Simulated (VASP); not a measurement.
The system is ZnBi.

```xyz
2
Lattice="0.0000 3.0150 3.0150 3.0150 0.0000 3.0150 3.0150 3.0150 0.0000" Properties=species:S:1:pos:R:3 pbc="T T T"
Zn    0.0000    0.0000    0.0000
Bi    3.0150    3.0150    3.0150
```

| Item | Value |
| --- | --- |
| Program | VASP 6.6.1 |
| Task | relaxation of cell and atoms |
| Functional | LDA |
| Potentials or basis | VASP PAW LDA potentials, release 64 (Zn, Bi_d) |
| Cutoff | 500 eV |
| k mesh | 7 × 7 × 7 |
| Occupations | fermi-dirac, width 0.05 eV |
| Spin | no spin polarisation |

At the start: pressure -7.2 GPa; volume 27.41 Å³/atom.

Task: Where does the relaxation end?

Result: Over 3 steps the energy falls by 114.6 meV/atom and the volume is 23.12 Å³/atom (-15.6 %); space group Fm-3m (No. 225, to 0.1 Å) before and after.

The path:
```csv
step,energy change (eV),largest force (eV/Å),pressure (GPa),volume (Å³)
1,0.0000,0.0000,-7.20,54.81
2,-0.2273,0.0000,0.95,45.61
3,-0.2292,0.0000,0.07,46.24
```

Final structure:
```
CELL_PARAMETERS angstrom
0.00000 2.84882 2.84882
2.84882 0.00000 2.84882
2.84882 2.84882 0.00000
ATOMIC_POSITIONS crystal
Zn 0.00000 0.00000 0.00000
Bi 0.50000 0.50000 0.50000
```

Caveat: the volume moved by over 15 % at a fixed basis, so the end points are rough.

The LDA cell relaxation behind this (2 atoms in its input) took 35 s of wall time on one MPI rank of Intel Xeon (Emerald Rapids). Launch command: `mpirun -np 1 vasp_std > vasp.out`. The host was shared, so the time is rough.
